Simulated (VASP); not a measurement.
# Co in VASP: notebook

Runs on Co. Level: r2SCAN. Tasks: single point.

Program: VASP 6.6.1. These are calculated values, not measurements. Logs are shortened: lines on timing, memory, paths and dates and some standing lists are left out, and cuts for length are marked.

## (1) The cell of the first run

The typed cell holds 2 atoms: a = 3.191 Å, b = 3.191 Å, c = 3.191 Å, α = 98.08°, β = 98.08°, γ = 135.95°.

## (2) Single point, r2SCAN (10.47 Å³/atom)

The input, POSCAR:

```
Co
1.0
   -2.0914537808      2.0913890192      1.1963846189
    2.0913890192     -2.0914537808      1.1963846189
    2.0917391826      2.0917391826     -1.1965032299
Co
2
Direct
    0.9999945772      0.0000054228      1.0000000000
    0.7500054228      0.2499945772      0.5000000000
```

The input, INCAR.step1:

```
SYSTEM = Co
PREC = Accurate
ENCUT = 520
ISMEAR = -1
SIGMA = 0.1
LREAL = .False.
LASPH = .True.
NELM = 100
NBANDS = 16
GGA = PE
ALGO = Normal
EDIFF = 1E-4
LWAVE = .True.
LCHARG = .False.
```

The input, INCAR.step2:

```
SYSTEM = Co
PREC = Accurate
ENCUT = 520
EDIFF = 1E-6
ISMEAR = -1
SIGMA = 0.1
LREAL = .False.
LASPH = .True.
NELM = 100
ALGO = Normal
ISIF = 2
LWAVE = .False.
LCHARG = .False.
METAGGA = R2SCAN
LMIXTAU = .True.
NBANDS = 16
ISTART = 1
```

The input, KPOINTS:

```
Automatic mesh
0
Gamma
  17 17 12
  0 0 0
```

Potentials or basis: VASP PAW PBE potentials, release 64 (Co).

Launch:

```bash
> cat potpaw_PBE.64/Co/POTCAR > POTCAR
> cp INCAR.step1 INCAR
> mpirun -np 1 vasp_std > vasp.out
> cp INCAR.step2 INCAR
> mpirun -np 1 vasp_std > vasp.out
```

OUTCAR:

```text
SYSTEM = Co
   PREC = Accurate
   ENCUT = 520
   EDIFF = 1E-6
   ISMEAR = -1
   LREAL = .False.
   LASPH = .True.
   NELM = 100
   ISIF = 2
   METAGGA = R2SCAN
   ISTART = 1

 ion  position               nearest neighbor table
   1  1.000  0.000  0.000-   2 2.18   2 2.18   2 2.18   2 2.18   2 2.76   2 2.76   2 2.76   2 2.76

   2  0.750  0.250  0.500-   1 2.18   1 2.18   1 2.18   1 2.18   1 2.76   1 2.76   1 2.76   1 2.76

  Warning from LATTYP: Got some problem with cell dimensions!
  Tried to take original basis but could not verify dimensions!
  LATTYP: Found a base centered monoclinic cell.
 ALAT       =     2.3927692396
 B/A-ratio  =     2.4722120793
 C/A-ratio  =     1.3335210164
 COS(beta)  =    -0.3748745637

  Lattice vectors:

 A1 = (   2.0914537808,  -2.0913890192,  -1.1963846189)
 A2 = (  -2.0913890192,   2.0914537808,  -1.1963846189)
 A3 = (   2.0916744210,   2.0916744210,   1.1962660079)

Analysis of symmetry for initial positions (statically):
=====================================================================
 Subroutine PRICEL returns:
 Original cell was already a primitive cell.

 Routine SETGRP: Setting up the symmetry group for a
 base centered monoclinic supercell.

 Subroutine GETGRP returns: Found  4 space group operations
 (whereof  2 operations were pure point group operations)
 out of a pool of  4 trial point group operations.

The static configuration has the point symmetry C_2 .
 The point group associated with its full space group is C_2h.

Analysis of symmetry for dynamics (positions and initial velocities):
=====================================================================
 Subroutine PRICEL returns:
 Original cell was already a primitive cell.

 Routine SETGRP: Setting up the symmetry group for a
 base centered monoclinic supercell.

 Subroutine GETGRP returns: Found  4 space group operations
 (whereof  2 operations were pure point group operations)
 out of a pool of  4 trial point group operations.

The dynamic configuration has the point symmetry C_2 .
 The point group associated with its full space group is C_2h.

 Subroutine INISYM returns: Found  4 space group operations
 (whereof  2 operations are pure point group operations),
 and found     1 'primitive' translations

----------------------------------------------------------------------------------------

                                     Primitive cell

  volume of cell :      20.9350

  direct lattice vectors                    reciprocal lattice vectors
    -2.091453781  2.091389019  1.196384619    -0.000004461  0.239067398  0.417932271
     2.091389019 -2.091453781  1.196384619     0.239067398 -0.000004461  0.417932271
     2.091739183  2.091739183 -1.196503230     0.239039238  0.239039238  0.000012939

  length of vectors
     3.190520820  3.190520820  3.190981917     0.481477522  0.481477522  0.338052533

  position of ions in fractional coordinates (direct lattice)
     0.999994577  0.000005423  0.000000000
     0.750005423  0.249994577  0.500000000

  ion indices of the primitive-cell ions
   primitive index   ion index
                 1           1
                 2           2

----------------------------------------------------------------------------------------

 KPOINTS: Automatic mesh

Automatic generation of k-mesh.
 Grid dimensions read from file:
 generate k-points for:   17   17   12

 Generating k-lattice:

  Cartesian coordinates                     Fractional coordinates (reciprocal lattice)
    -0.000000262  0.014062788  0.024584251     0.058823529  0.000000000 -0.000000000
     0.014062788 -0.000000262  0.024584251     0.000000000  0.058823529 -0.000000000
     0.019919937  0.019919937  0.000001078    -0.000000000 -0.000000000  0.083333333

  Length of vectors
     0.028322207  0.028322207  0.028171044

  Shift w.r.t. Gamma in fractional coordinates (k-lattice)
     0.000000000  0.000000000  0.000000000

 Subroutine IBZKPT returns following result:
 ===========================================

 Found    927 irreducible k-points:

 Following reciprocal coordinates:
            Coordinates               Weight
  0.000000  0.000000  0.000000      1.000000
  0.058824  0.000000  0.000000      4.000000
  0.117647  0.000000  0.000000      4.000000
  0.176471  0.000000  0.000000      4.000000
  0.235294  0.000000  0.000000      4.000000
  0.294118  0.000000  0.000000      4.000000
[... 16 lines left out ...]
 -0.176471  0.058824  0.000000      4.000000
 -0.117647  0.058824 -0.000000      4.000000
 [... further k-points ...]
   k-points           NKPTS =    927   k-points in BZ     NKDIM =    927   number of bands    NBANDS=     16
   number of dos      NEDOS =    301   number of ions     NIONS =      2
   total plane-waves  NPLWV =  13824
   dimension x,y,z NGX =    24 NGY =   24 NGZ =   24
   dimension x,y,z NGXF=    48 NGYF=   48 NGZF=   48
   ions per type =               2
   NGX,Y,Z   is equivalent  to a cutoff of  12.51, 12.51, 12.50 a.u.
   NGXF,Y,Z  is equivalent  to a cutoff of  25.01, 25.01, 25.01 a.u.
 SYSTEM =  Co
   PREC   = accura    normal or accurate (medium, high low for compatibility)
   ISTART =      1    job   : 0-new  1-cont  2-samecut
   ICHARG =      0    charge: 1-file 2-atom 10-const
   ISPIN  =      1    spin polarized calculation?
   LNONCOLLINEAR =      F non collinear calculations
   LSORBIT =      F    spin-orbit coupling
   LASPH  =      T    aspherical Exc in radial PAW
   ENCUT  =  520.0 eV  38.22 Ry    6.18 a.u.   5.93  5.93  5.93*2*pi/ulx,y,z
   NELM   =    100;   NELMIN=  2; NELMDL=  0     # of ELM steps
   EDIFF  = 0.1E-05   stopping-criterion for ELM
   LREAL  =      F    real-space projection
   EDIFFG = 0.1E-04   stopping-criterion for IOM
   NSW    =      0    number of steps for IOM
   IBRION =     -1    ionic relax: 0-MD 1-quasi-New 2-CG
   NFREE  =      0    steps in history (QN), initial steepest desc. (CG)
   ISIF   =      2    stress and relaxation
   ISYM   =      2    0-nonsym 1-usesym 2-fastsym
   POTIM  = 0.5000    time-step for ionic-motion
   TEBEG  =    0.0;   TEEND  =   0.0 temperature during run
   PSTRESS=    0.0 pullay stress
   NELECT =      18.0000    total number of electrons
   NUPDOWN=      -1.0000    fix difference up-down
   EMIN   =  10.00;   EMAX   =-10.00  energy-range for DOS
   EFERMI =   0.00;   METHOD = LEGACY
   ISMEAR =    -1;   SIGMA  =   0.10  broadening in eV -4-tet -1-fermi 0-gaus
   EFERMI_NEDOS =   21; number of points for ismear=-14 and -15
   IALGO  =     38    algorithm
   IMIX   =      4    mixing-type and parameters
     AMIX     =   0.40;   BMIX     =  1.00
     AMIX_MAG =   1.60;   BMIX_MAG =  1.00
  volume/ion in A,a.u.               =      10.47        70.64
  Fermi-wavevector in a.u.,A,eV,Ry     =   1.556711  2.941757 32.971659  2.423349
  Thomas-Fermi vector in A             =   2.660467
   LORBIT       =      0    0 simple, 1 ext, 2 COOP (PROOUT), +10 PAW based schemes
   METAGGA = R2SCAN    functional components
   LHFCALC =     F    Hartree Fock is set to
   AEXX    =    0.0000 exact exchange contribution
   IVDW    =     0    specifies the selected vdW correction
   LEPSILON=     F    determine dielectric tensor
   LRPA    =     F    only Hartree local field effects (RPA)
 non-spin polarized calculation
  energy-cutoff  :      520.00
  volume of cell :       20.94
 maximum number of plane-waves:       578
   NGX = 11   NGY = 11   NGZ = 11

 number of electron      18.0000001 magnetization

 Free energy of the ion-electron system (eV)
  ---------------------------------------------------
  ext. energy  EPLUGINS =         0.00000000
  ---------------------------------------------------
  free energy    TOTEN  =       -24.39074298 eV

  energy without entropy =      -24.26058370  energy(sigma->0) =      -24.32566334

 E-fermi :  10.6152     XC(G=0): -14.7177

 val. band max:       10.6151576329   @ k =  -0.1765   0.4118   0.1667
 cond. band min:      10.6157835953   @ k =  -0.2353  -0.4118   0.3333
 fundamental gap:      0.0006259624
 Fermi energy:        10.6151735615

 k-point     1 :       0.0000    0.0000    0.0000
  band No.  band energies     occupation
      1       1.2288      2.00000
      2       5.3795      2.00000
      3       6.7593      2.00000
      4       7.4996      2.00000
      5       8.0576      2.00000
      6       9.8278      1.99924
[... 8 lines left out ...]
     15      27.7448      0.00000
     16      35.5863      0.00000

 k-point     2 :       0.0588    0.0000    0.0000
  band No.  band energies     occupation
      1       1.3667      2.00000
      2       5.4388      2.00000
      3       6.7645      2.00000
      4       7.5970      2.00000
      5       8.0951      2.00000
      6       9.5714      1.99994
[... 8 lines left out ...]
     15      27.8086      0.00000
     16      34.5825      0.00000

 k-point     3 :       0.1176    0.0000    0.0000
  band No.  band energies     occupation
      1       1.7730      2.00000
      2       5.6085      2.00000
      3       6.7979      2.00000
      4       7.8254      2.00000
      5       8.1867      2.00000
      6       9.1620      2.00000
[... 8 lines left out ...]
     15      27.9610      0.00000
     16      32.0686      0.00000

 k-point     4 :       0.1765    0.0000    0.0000
  band No.  band energies     occupation
      1       2.4242      2.00000
      2       5.8605      2.00000
      3       6.8682      2.00000
      4       7.9120      2.00000
      5       8.3881      2.00000
      6       8.7102      2.00000
[... 8 lines left out ...]
     15      27.7313      0.00000
     16      29.7024      0.00000

 k-point     5 :       0.2353    0.0000    0.0000
  band No.  band energies     occupation
      1       3.2717      2.00000
      2       6.1324      2.00000
      3       6.9315      2.00000
      4       7.7716      2.00000
      5       8.3260      2.00000
      6       8.6338      2.00000
[... 8 lines left out ...]
     15      28.0502      0.00000
     16      29.1141      0.00000

 k-point     6 :       0.2941    0.0000    0.0000
  band No.  band energies     occupation
      1       4.2195      2.00000
      2       6.3092      2.00000
      3       6.9071      2.00000
      4       7.7243      2.00000
      5       8.1506      2.00000
      6       8.5884      2.00000
[... 8 lines left out ...]
     15      27.5220      0.00000
     16      28.5286      0.00000
[... 267 lines left out ...]
 k-point    21 :      -0.2941    0.0588   -0.0000
  band No.  band energies     occupation
      1       3.5507      2.00000
      2       6.1852      2.00000
      3       6.9782      2.00000
      4       7.6945      2.00000
      5       8.3030      2.00000
      6       8.6687      2.00000
[... 8 lines left out ...]
     15      28.4279      0.00000
     16      29.4058      0.00000

 k-point    22 :      -0.2353    0.0588    0.0000
  band No.  band energies     occupation
      1       2.6726      2.00000
      2       5.9445      2.00000
      3       6.9285      2.00000
      4       7.7544      2.00000
      5       8.2506      2.00000
      6       8.8700      2.00000
[... 8 lines left out ...]
     15      28.0912      0.00000
     16      29.9650      0.00000

 k-point    23 :      -0.1765    0.0588    0.0000
  band No.  band energies     occupation
      1       1.9700      2.00000
      2       5.6908      2.00000
      3       6.8499      2.00000
      4       7.7119      2.00000
      5       8.0923      2.00000
      6       9.2373      2.00000
[... 8 lines left out ...]
     15      28.8032      0.00000
     16      31.3809      0.00000

 k-point    24 :      -0.1176    0.0588   -0.0000
  band No.  band energies     occupation
      1       1.5018      2.00000
      2       5.5007      2.00000
      3       6.7998      2.00000
      4       7.5438      2.00000
      5       8.0318      2.00000
      6       9.6056      1.99992
[... 8 lines left out ...]
     15      28.3958      0.00000
     16      33.7409      0.00000

 [... further k-points ...]

------------------------ aborting loop because EDIFF is reached ----------------------------------------

  FORCE on cell =-STRESS in cart. coord.  units (eV):
  Direction    XX          YY          ZZ          XY          YZ          ZX
  --------------------------------------------------------------------------------------
  -------------------------------------------------------------------------------------
  Total        1.4823191      1.4823191      1.3191907      0.0013007     -0.0002730     -0.0002730
  in kB      113.4433705    113.4433705    100.9589867      0.0995461     -0.0208894     -0.0208916
  external PRESSURE =     109.2819093 kB  Pullay stress =       0.0000000 kB

 VOLUME and BASIS-vectors are now :
 -----------------------------------------------------------------------------
  energy-cutoff  :      520.00
  volume of cell :       20.94
      direct lattice vectors                 reciprocal lattice vectors
    -2.091453781  2.091389019  1.196384619    -0.000004461  0.239067398  0.417932271
     2.091389019 -2.091453781  1.196384619     0.239067398 -0.000004461  0.417932271
     2.091739183  2.091739183 -1.196503230     0.239039238  0.239039238  0.000012939

 POSITION                                       TOTAL-FORCE (eV/Angst)
 -----------------------------------------------------------------------------------
     -2.09143      2.09137      1.19638        -0.000763      0.000763     -0.000000
      0.00010      2.09157      0.59813         0.000763     -0.000763      0.000000
 -----------------------------------------------------------------------------------
    total drift:                               -0.000000      0.000000     -0.000000

  FREE ENERGIE OF THE ION-ELECTRON SYSTEM (eV)
  ---------------------------------------------------
  free  energy   TOTEN  =       -24.3907429811 eV

  energy  without entropy=      -24.2605836952  energy(sigma->0) =      -24.32566334
```

It took 7 min on 1 thread of Intel Xeon Platinum 8488C (Sapphire Rapids), shared host; peak memory 0.36 GiB.

Results:

* Free energy: -24.3907 eV
* Pressure: 10.9 GPa
* Band gap on the k mesh: zero (bands 9 and 10 overlap by 1.49 eV)

Caveat: the cell stands under pressure; the PAW data sets were made with another functional, which shifts forces and pressure a little; the run has no spin polarisation.

[end of part 1 of 2]
